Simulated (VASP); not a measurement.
Wanted: the native input for a VASP 6.6.1 run.

```
Task                   : single point
Functional             : r2SCAN
Potentials or basis    : VASP PAW PBE potentials, release 64 (Sr_sv, Co, S)
Cutoff                 : 520 eV
k mesh                 : 4 × 4 × 2
Occupations            : methfessel-paxton, width 0.05 eV
Spin                   : no spin polarisation
Dipole correction      : no
Further INCAR settings : ALGO = Normal; EDIFF = 1e-06; NBANDS = 41
```

SrCoS2:

```xyz
8
Lattice="3.1651 3.1903 0.0000 3.1651 -3.1903 0.0000 0.0000 0.0000 -8.7864" Properties=species:S:1:pos:R:3 pbc="T T T"
Sr    3.1651   -1.5952   -7.0458
Sr    3.1651    1.5952   -1.7406
Co    3.1651   -1.5952   -3.5743
Co    3.1651    1.5952   -5.2121
S     3.1651   -1.5952   -1.3215
S     3.1651    1.5952   -7.4649
S     4.7477    0.0000   -4.3932
S     1.5826    0.0000   -4.3932
```

The input as run:

POSCAR

```
SrCoS2
1.0
    3.1651130000      3.1903210000      0.0000000000
    3.1651130000     -3.1903210000      0.0000000000
    0.0000000000      0.0000000000     -8.7864280000
Sr Co S
2 2 4
Direct
    0.2500000000      0.7500000000      0.8019000000
    0.7500000000      0.2500000000      0.1981000000
    0.2500000000      0.7500000000      0.4068000000
    0.7500000000      0.2500000000      0.5932000000
    0.2500000000      0.7500000000      0.1504000000
    0.7500000000      0.2500000000      0.8496000000
    0.7500000000      0.7500000000      0.5000000000
    0.2500000000      0.2500000000      0.5000000000
```

INCAR.step1

```
PREC = Accurate
ENCUT = 520
ISMEAR = 1
SIGMA = 0.05
LREAL = F
LASPH = T
NELM = 60
NBANDS = 41
GGA = PE
ALGO = Normal
EDIFF = 1E-4
LWAVE = T
LCHARG = F
```

INCAR.step2

```
PREC = Accurate
ENCUT = 520
EDIFF = 1E-6
ISMEAR = 1
SIGMA = 0.05
LREAL = F
LASPH = T
NELM = 60
ALGO = Normal
ISIF = 2
LWAVE = F
LCHARG = F
METAGGA = R2SCAN
LMIXTAU = T
NBANDS = 41
ISTART = 1
```

KPOINTS

```
Automatic mesh
0
Gamma
  4 4 2
```

Potentials or basis: VASP PAW PBE potentials, release 64 (Sr_sv, Co, S).

The run is started by

```bash
$ cat potpaw_PBE.64/Sr_sv/POTCAR potpaw_PBE.64/Co/POTCAR potpaw_PBE.64/S/POTCAR > POTCAR
$ cp INCAR.step1 INCAR
$ mpirun -np 1 vasp_std > vasp.out
$ cp INCAR.step2 INCAR
$ mpirun -np 1 vasp_std > vasp.out
```

Results of the run:

```
Pressure               : -8.7 GPa
Largest force          : 0.304 eV/Å
Band gap on the k mesh : zero (band 31 reaches 4.63 eV, above the bottom of band 32 at 3.77 eV)
```

Caveat: the PAW data sets were made with another functional, which shifts forces and pressure a little; the run has no spin polarisation.

Wall time 9.9 min on 1 thread of Oxide Virtual Turin-like Processor, with other jobs on the host, peak memory 0.34 GiB.
